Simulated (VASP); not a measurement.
# RbAl (Pm-3m) in VASP: single point with HSE06

Aim: the single point of RbAl with HSE06.

All numbers are computed with VASP 6.6.1; they aren't measurements. Logs are shortened: lines on timing, memory, paths and dates and some standing lists are left out, and cuts for length are marked.

**1. The cell of the first run**

Symmetry: Pm-3m, No. 221, cubic system. Conventional cell: a = 3.766 Å, b = 3.766 Å, c = 3.766 Å, α = 90.00°, β = 90.00°, γ = 90.00°. Within 4.3 Å of Rb (site symmetry m-3m) lie 8 Al at 3.26 Å and 6 Rb at 3.77 Å. Al (site symmetry m-3m) has 8 Rb at 3.26 Å and 6 Al at 3.77 Å within 4.3 Å.

**2. Single point, HSE06**

POSCAR

```
RbAl
1.0
    3.7655590000      0.0000000000      0.0000000000
    0.0000000000      3.7655590000      0.0000000000
    0.0000000000      0.0000000000      3.7655590000
Rb Al
1 1
Direct
    0.5000000000      0.5000000000      0.5000000000
    0.0000000000      0.0000000000      0.0000000000
```

INCAR.step1

```
SYSTEM = RbAl
PREC = Accurate
ENCUT = 400
EDIFF = 1E-5
ISMEAR = -1
SIGMA = 0.1
LREAL = .FALSE.
LASPH = .TRUE.
NELM = 120
ALGO = Normal
ISIF = 2
LWAVE = .TRUE.
NBANDS = 13
GGA = PE
GGA_COMPAT = .FALSE.
```

INCAR.step2

```
SYSTEM = RbAl
PREC = Accurate
ENCUT = 400
EDIFF = 1E-6
ISMEAR = -1
SIGMA = 0.1
LREAL = .FALSE.
LASPH = .TRUE.
NELM = 120
ALGO = Normal
ISIF = 2
LWAVE = .FALSE.
LCHARG = .TRUE.
GGA = PE
LHFCALC = .TRUE.
HFSCREEN = 0.2079
PRECFOCK = Normal
LELF = .TRUE.
LVHAR = .TRUE.
NBANDS = 13
ISTART = 1
GGA_COMPAT = .FALSE.
```

KPOINTS

```
Automatic mesh
0
G
  3 3 3
  0 0 0
```

Potentials or basis: VASP PAW PBE potentials, release 64 (Rb_sv, Al).

The run is started by

```sh
cat potpaw_PBE.64/Rb_sv/POTCAR potpaw_PBE.64/Al/POTCAR > POTCAR
cp INCAR.step1 INCAR
mpirun -np 1 vasp_std > vasp.out
cp INCAR.step2 INCAR
mpirun -np 1 vasp_std > vasp.out
```

OUTCAR:

```text
SYSTEM = RbAl
   PREC = Accurate
   ENCUT = 400
   EDIFF = 1E-6
   ISMEAR = -1
   LREAL = .FALSE.
   LASPH = .TRUE.
   NELM = 120
   ISIF = 2
   GGA = PE
   LHFCALC = .TRUE.
   HFSCREEN = 0.2079
   PRECFOCK = Normal
   ISTART = 1

 ion  position               nearest neighbor table
   1  0.500  0.500  0.500-   2 3.26   2 3.26   2 3.26   2 3.26   2 3.26   2 3.26   2 3.26   2 3.26

   2  0.000  0.000  0.000-   1 3.26   1 3.26   1 3.26   1 3.26   1 3.26   1 3.26   1 3.26   1 3.26

  LATTYP: Found a simple cubic cell.
 ALAT       =     3.7655590000

  Lattice vectors:

 A1 = (   3.7655590000,   0.0000000000,   0.0000000000)
 A2 = (   0.0000000000,   3.7655590000,   0.0000000000)
 A3 = (   0.0000000000,   0.0000000000,   3.7655590000)

Analysis of symmetry for initial positions (statically):
=====================================================================
 Subroutine PRICEL returns:
 Original cell was already a primitive cell.

 Routine SETGRP: Setting up the symmetry group for a
 simple cubic supercell.

 Subroutine GETGRP returns: Found 48 space group operations
 (whereof 48 operations were pure point group operations)
 out of a pool of 48 trial point group operations.

The static configuration has the point symmetry O_h .

Analysis of symmetry for dynamics (positions and initial velocities):
=====================================================================
 Subroutine PRICEL returns:
 Original cell was already a primitive cell.

 Routine SETGRP: Setting up the symmetry group for a
 simple cubic supercell.

 Subroutine GETGRP returns: Found 48 space group operations
 (whereof 48 operations were pure point group operations)
 out of a pool of 48 trial point group operations.

The dynamic configuration has the point symmetry O_h .

 Subroutine INISYM returns: Found 48 space group operations
 (whereof 48 operations are pure point group operations),
 and found     1 'primitive' translations

----------------------------------------------------------------------------------------

                                     Primitive cell

  volume of cell :      53.3935

  direct lattice vectors                    reciprocal lattice vectors
     3.765559000  0.000000000  0.000000000     0.265564821  0.000000000  0.000000000
     0.000000000  3.765559000  0.000000000     0.000000000  0.265564821  0.000000000
     0.000000000  0.000000000  3.765559000     0.000000000  0.000000000  0.265564821

  length of vectors
[... 79 lines left out ...]
   IMIX   =      1    mixing-type and parameters
     AMIX     =   0.40;   BMIX     =  1.00
     AMIX_MAG =   1.60;   BMIX_MAG =  1.00
  volume/ion in A,a.u.               =      26.70       180.16
  Fermi-wavevector in a.u.,A,eV,Ry     =   0.995342  1.880924 13.479377  0.990706
  Thomas-Fermi vector in A             =   2.127356
   LORBIT       =      0    0 simple, 1 ext, 2 COOP (PROOUT), +10 PAW based schemes
   GGA     = PE    functional components
   LHFCALC =     T    Hartree Fock is set to
   PRECFOCK=normal    Normal, Fast or Accurate (Low or Medium for compatibility)
   ENCUT4O =  -1.0   cutoff for four orbital integrals eV
   NKREDX  =     1    reduce k-point grid by
   NKREDY  =     1    reduce k-point grid by
   NKREDZ  =     1    reduce k-point grid by
   AEXX    =    0.2500 exact exchange contribution
   HFSCREEN=    0.2079 screening length (either q_TF or 0.3 A-1)
   HFSCREENC=   0.2079 screening length for correlation (either q_TF or 0.3 A-1)
   ENCUTFOCK=  -1.0 apply spherical cutoff to Coloumb kernel
   IVDW    =     0    specifies the selected vdW correction
   LEPSILON=     F    determine dielectric tensor
   LRPA    =     F    only Hartree local field effects (RPA)
 non-spin polarized calculation
  energy-cutoff  :      400.00
  volume of cell :       53.39
 maximum number of plane-waves:       979
 NGX is ok and might be reduce to    28

 number of electron      12.0000000 magnetization

 Free energy of the ion-electron system (eV)
  ---------------------------------------------------
  ext. energy  EPLUGINS =         0.00000000
  ---------------------------------------------------
  free energy    TOTEN  =        -2.86206718 eV

  energy without entropy =       -2.74567369  energy(sigma->0) =       -2.80387043

 E-fermi :   3.2556     XC(G=0):  -7.5158

 val. band max:        3.1615077683   @ k =   0.3333   0.3333   0.3333
 cond. band min:       4.2326184564   @ k =   0.3333   0.3333   0.0000
 fundamental gap:      1.0711106881
 Fermi energy:         3.2556110262

 k-point     1 :       0.0000    0.0000    0.0000
  band No.  band energies     occupation
      1     -26.2480      2.00000
      2      -8.9661      2.00000
      3      -8.9661      2.00000
      4      -8.9661      2.00000
      5      -3.6243      2.00000
      6       5.8861      0.00000
      7       5.8861      0.00000
      8       7.7506      0.00000
      9       7.7506      0.00000
     10       7.7506      0.00000
     11      12.2520      0.00000
     12      12.2520      0.00000
     13      12.2520      0.00000
[... 34 lines left out ...]
  band No.  band energies     occupation
      1     -26.0935      2.00000
      2      -9.5302      2.00000
      3      -9.4214      2.00000
      4      -9.4214      2.00000
      5      -0.6274      2.00000
      6       3.1615      1.43862
      7       3.1615      1.43862
      8       5.1707      0.00000
      9       8.9005      0.00000
     10       9.5563      0.00000
     11       9.5563      0.00000
     12      14.8321      0.00000
     13      14.8322      0.00000

------------------------ aborting loop because EDIFF is reached ----------------------------------------

  FORCE on cell =-STRESS in cart. coord.  units (eV):
  Direction    XX          YY          ZZ          XY          YZ          ZX
  --------------------------------------------------------------------------------------
  -------------------------------------------------------------------------------------
  Total        2.9297892      2.9297892      2.9297892     -0.0000000     -0.0000000     -0.0000000
  in kB       87.9141094     87.9141094     87.9141094     -0.0000000     -0.0000000     -0.0000000
  external PRESSURE =      87.9141094 kB  Pullay stress =       0.0000000 kB

 VOLUME and BASIS-vectors are now :
 -----------------------------------------------------------------------------
  energy-cutoff  :      400.00
  volume of cell :       53.39
      direct lattice vectors                 reciprocal lattice vectors
     3.765559000  0.000000000  0.000000000     0.265564821  0.000000000  0.000000000
     0.000000000  3.765559000  0.000000000     0.000000000  0.265564821  0.000000000
     0.000000000  0.000000000  3.765559000     0.000000000  0.000000000  0.265564821

 POSITION                                       TOTAL-FORCE (eV/Angst)
 -----------------------------------------------------------------------------------
      1.88278      1.88278      1.88278         0.000000      0.000000      0.000000
      0.00000      0.00000      0.00000         0.000000      0.000000      0.000000
 -----------------------------------------------------------------------------------
    total drift:                                0.000000     -0.000000     -0.000000

  FREE ENERGIE OF THE ION-ELECTRON SYSTEM (eV)
  ---------------------------------------------------
  free  energy   TOTEN  =        -2.8620671767 eV

  energy  without entropy=       -2.7456736871  energy(sigma->0) =       -2.80387043
```

It took 44 s on 1 thread of Intel Xeon 8481C, shared host; peak memory 0.25 GiB.

Results:

- Free energy: -2.8621 eV
- Pressure: 8.8 GPa
- Band gap on the k mesh: zero (bands 6 and 7 overlap by 2.72 eV)

Caveat: the k points lie up to 0.56 Å⁻¹ apart, too coarse for converged energies and pressures of a metal; the PAW data sets were made with another functional, which shifts forces and pressure a little.

The gap in the log of VASP goes by the Fermi energy; the results here count the filled bands.